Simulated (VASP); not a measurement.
# Ge in VASP: single point with PBE

Aim: the single point of Ge with PBE.

All numbers are computed with VASP 6.6.1; they aren't measurements. Logs are shortened: lines on timing, memory, paths and dates and some standing lists are left out, and cuts for length are marked.

## Step 1: The cell of the first run

The cell holds a sheet with vacuum, 2 atoms: a = 4.044 Å, b = 4.044 Å, c = 25.160 Å, α = 90.00°, β = 90.00°, γ = 120.00°.

## Step 2: Single point, PBE

The input, INCAR:

```
SYSTEM = Ge
PREC = Accurate
ENCUT = 410
EDIFF = 1E-6
ISMEAR = 0
SIGMA = 0.03
LREAL = .FALSE.
LASPH = .TRUE.
NELM = 120
ALGO = Normal
ISIF = 2
LWAVE = .FALSE.
LCHARG = .FALSE.
LDIPOL = .TRUE.
IDIPOL = 3
DIPOL = 0.5 0.5 0.292
GGA = PE
NBANDS = 21
GGA_COMPAT = .FALSE.
NELMDL = -8
```

The input, KPOINTS:

```
Automatic mesh
0
G
  12 12 1
  0 0 0
```

The input, POSCAR:

```
Ge
1.0
    4.0436245629      0.0000000000      0.0000000000
   -2.0218122815      3.5018815949      0.0000000000
    0.0000000000      0.0000000000     25.1599999975
Ge
2
Direct
    0.3333333333      0.6666666667      0.2782496589
    0.6666666667      0.3333333333      0.3052161599
```

Potentials or basis: VASP PAW PBE potentials, release 64 (Ge_d).

On the command line:

```sh
$ cat potpaw_PBE.64/Ge_d/POTCAR > POTCAR
$ mpirun -np 1 vasp_std > vasp.out
```

OUTCAR:

```text
SYSTEM = Ge
   PREC = Accurate
   ENCUT = 410
   EDIFF = 1E-6
   ISMEAR = 0
   LREAL = .FALSE.
   LASPH = .TRUE.
   NELM = 120
   ISIF = 2
   GGA = PE
   NELMDL = -8

 ion  position               nearest neighbor table
   1  0.333  0.667  0.278-   2 2.43   2 2.43   2 2.43
   2  0.667  0.333  0.305-   1 2.43   1 2.43   1 2.43

  LATTYP: Found a hexagonal cell.
 ALAT       =     4.0436245629
 C/A-ratio  =     6.2221404599

  Lattice vectors:

 A1 = (   4.0436245629,   0.0000000000,   0.0000000000)
 A2 = (  -2.0218122815,   3.5018815949,   0.0000000000)
 A3 = (   0.0000000000,   0.0000000000,  25.1599999975)

Analysis of symmetry for initial positions (statically):
=====================================================================
 Subroutine PRICEL returns:
 Original cell was already a primitive cell.

 Routine SETGRP: Setting up the symmetry group for a
 hexagonal supercell.

 Subroutine GETGRP returns: Found 12 space group operations
 (whereof  6 operations were pure point group operations)
 out of a pool of 24 trial point group operations.

The static configuration has the point symmetry C_3v.
 The point group associated with its full space group is D_3d.

Analysis of symmetry for dynamics (positions and initial velocities):
=====================================================================
 Subroutine PRICEL returns:
 Original cell was already a primitive cell.

 Routine SETGRP: Setting up the symmetry group for a
 hexagonal supercell.

 Subroutine GETGRP returns: Found 12 space group operations
 (whereof  6 operations were pure point group operations)
 out of a pool of 24 trial point group operations.

The dynamic configuration has the point symmetry C_3v.
 The point group associated with its full space group is D_3d.

 Subroutine INISYM returns: Found 12 space group operations
 (whereof  6 operations are pure point group operations),
 and found     1 'primitive' translations

----------------------------------------------------------------------------------------

                                     Primitive cell

  volume of cell :     356.2730

  direct lattice vectors                    reciprocal lattice vectors
     4.043624563  0.000000000  0.000000000     0.247302880  0.142780384  0.000000000
    -2.021812281  3.501881595  0.000000000     0.000000000  0.285560769  0.000000000
     0.000000000  0.000000000 25.159999998     0.000000000  0.000000000  0.039745628

  length of vectors
     4.043624563  4.043624563 25.159999998     0.285560769  0.285560769  0.039745628

  position of ions in fractional coordinates (direct lattice)
     0.333333333  0.666666667  0.278249659
     0.666666667  0.333333333  0.305216160

  ion indices of the primitive-cell ions
   primitive index   ion index
                 1           1
                 2           2

----------------------------------------------------------------------------------------

 KPOINTS: Automatic mesh

Automatic generation of k-mesh.
 Grid dimensions read from file:
 generate k-points for:   12   12    1

 Generating k-lattice:

  Cartesian coordinates                     Fractional coordinates (reciprocal lattice)
     0.020608573  0.011898365  0.000000000     0.083333333  0.000000000  0.000000000
     0.000000000  0.023796731  0.000000000     0.000000000  0.083333333  0.000000000
     0.000000000  0.000000000  0.039745628     0.000000000  0.000000000  1.000000000

  Length of vectors
     0.023796731  0.023796731  0.039745628

  Shift w.r.t. Gamma in fractional coordinates (k-lattice)
     0.000000000  0.000000000  0.000000000

 Subroutine IBZKPT returns following result:
 ===========================================

 Found     19 irreducible k-points:

 Following reciprocal coordinates:
            Coordinates               Weight
  0.000000  0.000000  0.000000      1.000000
  0.083333  0.000000  0.000000      6.000000
  0.166667  0.000000  0.000000      6.000000
  0.250000  0.000000  0.000000      6.000000
  0.333333  0.000000  0.000000      6.000000
  0.416667 -0.000000  0.000000      6.000000
[... 11 lines left out ...]
  0.333333  0.250000  0.000000     12.000000
  0.333333  0.333333  0.000000      2.000000
   k-points           NKPTS =     19   k-points in BZ     NKDIM =     19   number of bands    NBANDS=     21
   number of dos      NEDOS =    301   number of ions     NIONS =      2
   total plane-waves  NPLWV = 131712
   dimension x,y,z NGX =    28 NGY =   28 NGZ =  168
   dimension x,y,z NGXF=    56 NGYF=   56 NGZF=  336
   ions per type =               2
   NGX,Y,Z   is equivalent  to a cutoff of  11.51, 11.51, 11.10 a.u.
   NGXF,Y,Z  is equivalent  to a cutoff of  23.02, 23.02, 22.20 a.u.
 SYSTEM =  Ge
   PREC   = accura    normal or accurate (medium, high low for compatibility)
   ISTART =      0    job   : 0-new  1-cont  2-samecut
   ICHARG =      2    charge: 1-file 2-atom 10-const
   ISPIN  =      1    spin polarized calculation?
   LNONCOLLINEAR =      F non collinear calculations
   LSORBIT =      F    spin-orbit coupling
   LASPH  =      T    aspherical Exc in radial PAW
   ENCUT  =  410.0 eV  30.13 Ry    5.49 a.u.   6.68  6.68 41.54*2*pi/ulx,y,z
   NELM   =    120;   NELMIN=  2; NELMDL= -8     # of ELM steps
   EDIFF  = 0.1E-05   stopping-criterion for ELM
   LREAL  =      F    real-space projection
   EDIFFG = 0.1E-04   stopping-criterion for IOM
   NSW    =      0    number of steps for IOM
   IBRION =     -1    ionic relax: 0-MD 1-quasi-New 2-CG
   NFREE  =      0    steps in history (QN), initial steepest desc. (CG)
   ISIF   =      2    stress and relaxation
   ISYM   =      2    0-nonsym 1-usesym 2-fastsym
   POTIM  = 0.5000    time-step for ionic-motion
   TEBEG  =    0.0;   TEEND  =   0.0 temperature during run
   PSTRESS=    0.0 pullay stress
   NELECT =      28.0000    total number of electrons
   NUPDOWN=      -1.0000    fix difference up-down
   EMIN   =  10.00;   EMAX   =-10.00  energy-range for DOS
   EFERMI =   0.00;   METHOD = LEGACY
   ISMEAR =     0;   SIGMA  =   0.03  broadening in eV -4-tet -1-fermi 0-gaus
   EFERMI_NEDOS =   21; number of points for ismear=-14 and -15
   IALGO  =     38    algorithm
   IMIX   =      4    mixing-type and parameters
     AMIX     =   0.40;   BMIX     =  1.00
     AMIX_MAG =   1.60;   BMIX_MAG =  1.00
  volume/ion in A,a.u.               =     178.14      1202.12
  Fermi-wavevector in a.u.,A,eV,Ry     =   0.701240  1.325151  6.690491  0.491737
  Thomas-Fermi vector in A             =   1.785612
   LORBIT       =      0    0 simple, 1 ext, 2 COOP (PROOUT), +10 PAW based schemes
   GGA     = PE    functional components
   LHFCALC =     F    Hartree Fock is set to
   AEXX    =    0.0000 exact exchange contribution
   IVDW    =     0    specifies the selected vdW correction
   LEPSILON=     F    determine dielectric tensor
   LRPA    =     F    only Hartree local field effects (RPA)
 non-spin polarized calculation
 Gauss-broadening in eV      SIGMA  =   0.03
  energy-cutoff  :      410.00
  volume of cell :      356.27
 maximum number of plane-waves:      6755
 NGX is ok and might be reduce to    28

 dipolmoment           0.000000      0.000000     -0.000002 electrons x Angstroem

 number of electron      27.9999978 magnetization

 dipolmoment           0.000000      0.000000      0.000000 electrons x Angstroem

 Free energy of the ion-electron system (eV)
  ---------------------------------------------------
  ext. energy  EPLUGINS =         0.00000000
  ---------------------------------------------------
  free energy    TOTEN  =        -8.07675191 eV

  energy without entropy =       -8.07628175  energy(sigma->0) =       -8.07651683

 E-fermi :  -3.3016     XC(G=0):  -1.8240

 val. band max:       -3.3015911958   @ k =   0.3333   0.3333   0.0000
 cond. band min:      -3.3015911171   @ k =   0.3333   0.3333   0.0000
 fundamental gap:      0.0000000787
 Fermi energy:        -3.3015911564

 k-point     1 :       0.0000    0.0000    0.0000
  band No.  band energies     occupation
      1     -27.8184      2.00000
      2     -27.8184      2.00000
      3     -27.7714      2.00000
      4     -27.7711      2.00000
      5     -27.7711      2.00000
      6     -27.7018      2.00000
[... 13 lines left out ...]
     20       1.1593      0.00000
     21       1.6262      0.00000

 k-point     2 :       0.0833    0.0000    0.0000
  band No.  band energies     occupation
      1     -27.8224      2.00000
      2     -27.8212      2.00000
      3     -27.7810      2.00000
      4     -27.7672      2.00000
      5     -27.7589      2.00000
      6     -27.6975      2.00000
[... 13 lines left out ...]
     20       1.2380      0.00000
     21       1.6778      0.00000

 k-point     3 :       0.1667    0.0000    0.0000
  band No.  band energies     occupation
      1     -27.8302      2.00000
      2     -27.8271      2.00000
      3     -27.7900      2.00000
      4     -27.7584      2.00000
      5     -27.7461      2.00000
      6     -27.6855      2.00000
[... 13 lines left out ...]
     20       1.5758      0.00000
     21       1.8205      0.00000
[... 337 lines left out ...]
 k-point    18 :       0.3333    0.2500    0.0000
  band No.  band energies     occupation
      1     -27.8593      2.00000
      2     -27.8285      2.00000
      3     -27.8237      2.00000
      4     -27.7338      2.00000
      5     -27.6853      2.00000
      6     -27.6662      2.00000
[... 13 lines left out ...]
     20       3.7811      0.00000
     21       4.1191      0.00000

 k-point    19 :       0.3333    0.3333    0.0000
  band No.  band energies     occupation
      1     -27.8621      2.00000
      2     -27.8263      2.00000
      3     -27.8263      2.00000
      4     -27.7316      2.00000
      5     -27.6687      2.00000
      6     -27.6687      2.00000
[... 13 lines left out ...]
     20       3.5463      0.00000
     21       3.7270      0.00000

------------------------ aborting loop because EDIFF is reached ----------------------------------------

 vacuum level on the upper side and lower side of the slab       (xc-potential included)        -0.007        -0.007

  FORCE on cell =-STRESS in cart. coord.  units (eV):
  Direction    XX          YY          ZZ          XY          YZ          ZX
  --------------------------------------------------------------------------------------
  -------------------------------------------------------------------------------------
  Total       -0.1250030     -0.1250030     -0.1094805      0.0000000      0.0000000      0.0000000
  in kB       -0.5621447     -0.5621447     -0.4923394      0.0000000      0.0000000      0.0000000
  external PRESSURE =      -0.5388762 kB  Pullay stress =       0.0000000 kB

 VOLUME and BASIS-vectors are now :
 -----------------------------------------------------------------------------
  energy-cutoff  :      410.00
  volume of cell :      356.27
      direct lattice vectors                 reciprocal lattice vectors
     4.043624563  0.000000000  0.000000000     0.247302880  0.142780384  0.000000000
    -2.021812281  3.501881595  0.000000000     0.000000000  0.285560769  0.000000000
     0.000000000  0.000000000 25.159999998     0.000000000  0.000000000  0.039745628

 POSITION                                       TOTAL-FORCE (eV/Angst)
 -----------------------------------------------------------------------------------
     -0.00000      2.33459      7.00076         0.000000     -0.000000     -0.001203
      2.02181      1.16729      7.67924        -0.000000      0.000000      0.001203
 -----------------------------------------------------------------------------------
    total drift:                               -0.000000      0.000000     -0.000080

  FREE ENERGIE OF THE ION-ELECTRON SYSTEM (eV)
  ---------------------------------------------------
  free  energy   TOTEN  =        -8.0767519057 eV

  energy  without entropy=       -8.0762817477  energy(sigma->0) =       -8.07651683

 vacuum level on the upper side and lower side of the slab         1.160         1.160
```

Run time: 2.5 min. Hardware: 1 thread of Intel Xeon 8481C, shared host; peak memory 0.37 GiB.

What came out:

```
Free energy            : -8.0768 eV
Band gap on the k mesh : zero (filled and empty bands touch)
```

Levels at points of the mesh, in eV from the Fermi level:
| k point | band 11 | band 12 | band 13 | band 14 | band 15 | band 16 | band 17 | band 18 |
| --- | --- | --- | --- | --- | --- | --- | --- | --- |
| (0.00, 0.00, 0.00) | -11.26 | -3.52 | -0.49 | -0.49 | 0.46 | 2.32 | 3.86 | 3.86 |
| (0.50, 0.00, 0.00) | -9.24 | -7.41 | -2.01 | -1.16 | 0.69 | 1.62 | 5.45 | 6.34 |
